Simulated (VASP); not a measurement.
# TiAu (P4/nmm) in VASP: single point with LDA

Aim: the single point of TiAu with LDA.

All numbers are computed with VASP 6.6.1; they aren't measurements. Logs are shortened: lines on timing, memory, paths and dates and some standing lists are left out, and cuts for length are marked.

## 1. The cell of the first run

It takes space group P4/nmm (No. 129, tetragonal). Conventional cell: a = 3.322 Å, b = 3.322 Å, c = 6.103 Å, α = 90.00°, β = 90.00°, γ = 90.00°. Within 3.6 Å of Ti (site symmetry 4mm) lie 6 Au at 2.72 to 3.08 Å and 8 Ti at 2.87 to 3.32 Å. Au (site symmetry 4mm) has 6 Ti at 2.72 to 3.08 Å and 8 Au at 2.90 to 3.32 Å within 3.6 Å.

## 2. Single point, LDA

Contents of INCAR:

```
SYSTEM = TiAu
PREC = Accurate
ENCUT = 500
EDIFF = 1E-6
ISMEAR = -1
SIGMA = 0.1
LREAL = .False.
LASPH = .True.
NELM = 120
ALGO = Normal
ISIF = 2
LWAVE = .False.
LCHARG = .False.
NBANDS = 31
GGA_COMPAT = .False.
```

Contents of KPOINTS:

```
Automatic mesh
0
Gamma
  8 8 4
  0 0 0
```

Contents of POSCAR:

```
TiAu
1.0
    3.3222621800      0.0000000000      0.0000000000
    0.0000000000      3.3222621800      0.0000000000
    0.0000000000      0.0000000000      6.1029219600
Ti Au
2 2
Direct
    0.0000000000      0.5000000000      0.8644988500
    0.5000000000      0.0000000000      0.1355011500
    0.0000000000      0.5000000000      0.3603448500
    0.5000000000      0.0000000000      0.6396551500
```

Potentials or basis: VASP PAW LDA potentials, release 64 (Ti_sv, Au).

Launch:

```
> cat potpaw_LDA.64/Ti_sv/POTCAR potpaw_LDA.64/Au/POTCAR > POTCAR
> mpirun -np 1 vasp_std > vasp.out
```

OUTCAR:

```text
SYSTEM = TiAu
   PREC = Accurate
   ENCUT = 500
   EDIFF = 1E-6
   ISMEAR = -1
   LREAL = .False.
   LASPH = .True.
   NELM = 120
   ISIF = 2

 ion  position               nearest neighbor table
   1  0.000  0.500  0.864-   4 2.72   4 2.72   4 2.72   4 2.72   2 2.87   2 2.87   2 2.87   2 2.87
                             3 3.03   3 3.08
   2  0.500  0.000  0.136-   3 2.72   3 2.72   3 2.72   3 2.72   1 2.87   1 2.87   1 2.87   1 2.87
                             4 3.03   4 3.08
   3  0.000  0.500  0.360-   2 2.72   2 2.72   2 2.72   2 2.72   4 2.90   4 2.90   4 2.90   4 2.90
                             1 3.03   1 3.08
   4  0.500  0.000  0.640-   1 2.72   1 2.72   1 2.72   1 2.72   3 2.90   3 2.90   3 2.90   3 2.90
                             2 3.03   2 3.08

  LATTYP: Found a simple tetragonal cell.
 ALAT       =     3.3222621800
 C/A-ratio  =     1.8369778270

  Lattice vectors:

 A1 = (   3.3222621800,   0.0000000000,   0.0000000000)
 A2 = (   0.0000000000,   3.3222621800,   0.0000000000)
 A3 = (   0.0000000000,   0.0000000000,   6.1029219600)

Analysis of symmetry for initial positions (statically):
=====================================================================
 Subroutine PRICEL returns:
 Original cell was already a primitive cell.

 Routine SETGRP: Setting up the symmetry group for a
 simple tetragonal supercell.

 Subroutine GETGRP returns: Found 16 space group operations
 (whereof  8 operations were pure point group operations)
 out of a pool of 16 trial point group operations.

The static configuration has the point symmetry D_2d.
 The point group associated with its full space group is D_4h.

Analysis of symmetry for dynamics (positions and initial velocities):
=====================================================================
 Subroutine PRICEL returns:
 Original cell was already a primitive cell.

 Routine SETGRP: Setting up the symmetry group for a
 simple tetragonal supercell.

 Subroutine GETGRP returns: Found 16 space group operations
 (whereof  8 operations were pure point group operations)
 out of a pool of 16 trial point group operations.

The dynamic configuration has the point symmetry D_2d.
 The point group associated with its full space group is D_4h.

 Subroutine INISYM returns: Found 16 space group operations
 (whereof  8 operations are pure point group operations),
 and found     1 'primitive' translations

----------------------------------------------------------------------------------------

                                     Primitive cell

  volume of cell :      67.3605

  direct lattice vectors                    reciprocal lattice vectors
     3.322262180  0.000000000  0.000000000     0.300999724  0.000000000  0.000000000
     0.000000000  3.322262180  0.000000000     0.000000000  0.300999724  0.000000000
     0.000000000  0.000000000  6.102921960     0.000000000  0.000000000  0.163855938

  length of vectors
     3.322262180  3.322262180  6.102921960     0.300999724  0.300999724  0.163855938

  position of ions in fractional coordinates (direct lattice)
     0.000000000  0.500000000  0.864498850
     0.500000000  0.000000000  0.135501150
     0.000000000  0.500000000  0.360344850
     0.500000000  0.000000000  0.639655150

  ion indices of the primitive-cell ions
   primitive index   ion index
                 1           1
                 2           2
                 3           3
                 4           4

----------------------------------------------------------------------------------------

 KPOINTS: Automatic mesh

Automatic generation of k-mesh.
 Grid dimensions read from file:
 generate k-points for:    8    8    4

 Generating k-lattice:

  Cartesian coordinates                     Fractional coordinates (reciprocal lattice)
     0.037624966  0.000000000  0.000000000     0.125000000  0.000000000  0.000000000
     0.000000000  0.037624966  0.000000000     0.000000000  0.125000000  0.000000000
     0.000000000  0.000000000  0.040963984     0.000000000  0.000000000  0.250000000

  Length of vectors
     0.037624966  0.037624966  0.040963984

  Shift w.r.t. Gamma in fractional coordinates (k-lattice)
     0.000000000  0.000000000  0.000000000

 Subroutine IBZKPT returns following result:
 ===========================================

 Found     45 irreducible k-points:

 Following reciprocal coordinates:
            Coordinates               Weight
  0.000000  0.000000  0.000000      1.000000
  0.125000  0.000000  0.000000      4.000000
  0.250000  0.000000  0.000000      4.000000
  0.375000  0.000000  0.000000      4.000000
  0.500000  0.000000  0.000000      2.000000
  0.125000  0.125000  0.000000      4.000000
[... 16 lines left out ...]
  0.375000  0.125000  0.250000     16.000000
  0.500000  0.125000  0.250000      8.000000
 [... further k-points ...]
   k-points           NKPTS =     45   k-points in BZ     NKDIM =     45   number of bands    NBANDS=     31
   number of dos      NEDOS =    301   number of ions     NIONS =      4
   total plane-waves  NPLWV =  27648
   dimension x,y,z NGX =    24 NGY =   24 NGZ =   48
   dimension x,y,z NGXF=    48 NGYF=   48 NGZF=   96
   ions per type =               2   2
   NGX,Y,Z   is equivalent  to a cutoff of  12.01, 12.01, 13.08 a.u.
   NGXF,Y,Z  is equivalent  to a cutoff of  24.02, 24.02, 26.15 a.u.
 SYSTEM =  TiAu
   PREC   = accura    normal or accurate (medium, high low for compatibility)
   ISTART =      0    job   : 0-new  1-cont  2-samecut
   ICHARG =      2    charge: 1-file 2-atom 10-const
   ISPIN  =      1    spin polarized calculation?
   LNONCOLLINEAR =      F non collinear calculations
   LSORBIT =      F    spin-orbit coupling
   LASPH  =      T    aspherical Exc in radial PAW
   ENCUT  =  500.0 eV  36.75 Ry    6.06 a.u.   6.06  6.06 11.13*2*pi/ulx,y,z
   NELM   =    120;   NELMIN=  2; NELMDL= -5     # of ELM steps
   EDIFF  = 0.1E-05   stopping-criterion for ELM
   LREAL  =      F    real-space projection
   EDIFFG = 0.1E-04   stopping-criterion for IOM
   NSW    =      0    number of steps for IOM
   IBRION =     -1    ionic relax: 0-MD 1-quasi-New 2-CG
   NFREE  =      0    steps in history (QN), initial steepest desc. (CG)
   ISIF   =      2    stress and relaxation
   ISYM   =      2    0-nonsym 1-usesym 2-fastsym
   POTIM  = 0.5000    time-step for ionic-motion
   TEBEG  =    0.0;   TEEND  =   0.0 temperature during run
   PSTRESS=    0.0 pullay stress
   NELECT =      46.0000    total number of electrons
   NUPDOWN=      -1.0000    fix difference up-down
   EMIN   =  10.00;   EMAX   =-10.00  energy-range for DOS
   EFERMI =   0.00;   METHOD = LEGACY
   ISMEAR =    -1;   SIGMA  =   0.10  broadening in eV -4-tet -1-fermi 0-gaus
   EFERMI_NEDOS =   21; number of points for ismear=-14 and -15
   IALGO  =     38    algorithm
   IMIX   =      4    mixing-type and parameters
     AMIX     =   0.40;   BMIX     =  1.00
     AMIX_MAG =   1.60;   BMIX_MAG =  1.00
  volume/ion in A,a.u.               =      16.84       113.64
  Fermi-wavevector in a.u.,A,eV,Ry     =   1.441647  2.724318 28.277611  2.078346
  Thomas-Fermi vector in A             =   2.560256
   LORBIT       =      0    0 simple, 1 ext, 2 COOP (PROOUT), +10 PAW based schemes
   GGA     = CA    functional components
   LHFCALC =     F    Hartree Fock is set to
   AEXX    =    0.0000 exact exchange contribution
   IVDW    =     0    specifies the selected vdW correction
   LEPSILON=     F    determine dielectric tensor
   LRPA    =     F    only Hartree local field effects (RPA)
 non-spin polarized calculation
  energy-cutoff  :      500.00
  volume of cell :       67.36
 maximum number of plane-waves:      1744
   NGX = 13   NGY = 13   NGZ = 23

 number of electron      46.0000013 magnetization

 Free energy of the ion-electron system (eV)
  ---------------------------------------------------
  ext. energy  EPLUGINS =         0.00000000
  ---------------------------------------------------
  free energy    TOTEN  =       -27.84834990 eV

  energy without entropy =      -27.76698838  energy(sigma->0) =      -27.80766914

 E-fermi :   9.1358     XC(G=0): -12.5100

 val. band max:        9.1303609324   @ k =   0.3750   0.2500   0.0000
 cond. band min:       9.1424074493   @ k =   0.2500   0.1250   0.2500
 fundamental gap:      0.0120465169
 Fermi energy:         9.1358031052

 k-point     1 :       0.0000    0.0000    0.0000
  band No.  band energies     occupation
      1     -47.2647      2.00000
      2     -47.1690      2.00000
      3     -23.9892      2.00000
      4     -23.8809      2.00000
      5     -23.8809      2.00000
      6     -23.7916      2.00000
[... 23 lines left out ...]
     30      11.7227      0.00000
     31      11.8369      0.00000

 k-point     2 :       0.1250    0.0000    0.0000
  band No.  band energies     occupation
      1     -47.2598      2.00000
      2     -47.1714      2.00000
      3     -23.9900      2.00000
      4     -23.9154      2.00000
      5     -23.8721      2.00000
      6     -23.7702      2.00000
[... 23 lines left out ...]
     30      11.4753      0.00000
     31      11.7160      0.00000

 k-point     3 :       0.2500    0.0000    0.0000
  band No.  band energies     occupation
      1     -47.2465      2.00000
      2     -47.1788      2.00000
      3     -23.9968      2.00000
      4     -23.9714      2.00000
      5     -23.8477      2.00000
      6     -23.7456      2.00000
[... 23 lines left out ...]
     30      11.6528      0.00000
     31      11.7187      0.00000

 k-point     4 :       0.3750    0.0000    0.0000
  band No.  band energies     occupation
      1     -47.2280      2.00000
      2     -47.1913      2.00000
      3     -24.0129      2.00000
      4     -24.0125      2.00000
      5     -23.8123      2.00000
      6     -23.7359      2.00000
[... 635 lines left out ...]
     30      11.4916      0.00000
     31      13.2169      0.00000

 k-point    23 :       0.3750    0.1250    0.2500
  band No.  band energies     occupation
      1     -47.2254      2.00000
      2     -47.1916      2.00000
      3     -24.0109      2.00000
      4     -24.0054      2.00000
      5     -23.8435      2.00000
      6     -23.7726      2.00000
[... 23 lines left out ...]
     30      11.7162      0.00000
     31      12.1817      0.00000

 k-point    24 :       0.5000    0.1250    0.2500
  band No.  band energies     occupation
      1     -47.2073      2.00000
      2     -47.2073      2.00000
      3     -24.0203      2.00000
      4     -24.0203      2.00000
      5     -23.8050      2.00000
      6     -23.8050      2.00000
[... 23 lines left out ...]
     30      11.7410      0.00000
     31      12.3633      0.00000

 [... further k-points ...]

------------------------ aborting loop because EDIFF is reached ----------------------------------------

  FORCE on cell =-STRESS in cart. coord.  units (eV):
  Direction    XX          YY          ZZ          XY          YZ          ZX
  --------------------------------------------------------------------------------------
  -------------------------------------------------------------------------------------
  Total       -3.0782711     -3.0782711     -3.6337655      0.0000000      0.0000000      0.0000000
  in kB      -73.2169818    -73.2169818    -86.4294712      0.0000000      0.0000000      0.0000000
  external PRESSURE =     -77.6211449 kB  Pullay stress =       0.0000000 kB

 VOLUME and BASIS-vectors are now :
 -----------------------------------------------------------------------------
  energy-cutoff  :      500.00
  volume of cell :       67.36
      direct lattice vectors                 reciprocal lattice vectors
     3.322262180  0.000000000  0.000000000     0.300999724  0.000000000  0.000000000
     0.000000000  3.322262180  0.000000000     0.000000000  0.300999724  0.000000000
     0.000000000  0.000000000  6.102921960     0.000000000  0.000000000  0.163855938

 POSITION                                       TOTAL-FORCE (eV/Angst)
 -----------------------------------------------------------------------------------
      0.00000      1.66113      5.27597        -0.000000      0.000000     -0.049499
      1.66113      0.00000      0.82695         0.000000     -0.000000      0.049499
      0.00000      1.66113      2.19916        -0.000000     -0.000000     -0.028597
      1.66113      0.00000      3.90377         0.000000     -0.000000      0.028597
 -----------------------------------------------------------------------------------
    total drift:                                0.000000      0.000000      0.000000

  FREE ENERGIE OF THE ION-ELECTRON SYSTEM (eV)
  ---------------------------------------------------
  free  energy   TOTEN  =       -27.8483498994 eV

  energy  without entropy=      -27.7669883760  energy(sigma->0) =      -27.80766914
```

It took 1.7 min on 1 thread of Intel Xeon (Emerald Rapids), shared host; peak memory 0.2 GiB.

Results:

- Free energy: -27.8483 eV
- Pressure: -7.8 GPa
- Largest force: 0.049 eV/Å
- Band gap on the k mesh: zero (bands 23 and 24 overlap by 1.46 eV)

Forces on the atoms (eV/Å):
```
Ti   0.000  0.000 -0.049
Ti   0.000  0.000  0.049
Au   0.000  0.000 -0.029
Au   0.000  0.000  0.029
```

Stress tensor (GPa, compression positive):
```
-7.32  0.00  0.00
 0.00 -7.32  0.00
 0.00  0.00 -8.64
```

Caveat: the cell stands under tension; spin-orbit coupling is left out, which moves the levels of the heavy elements.
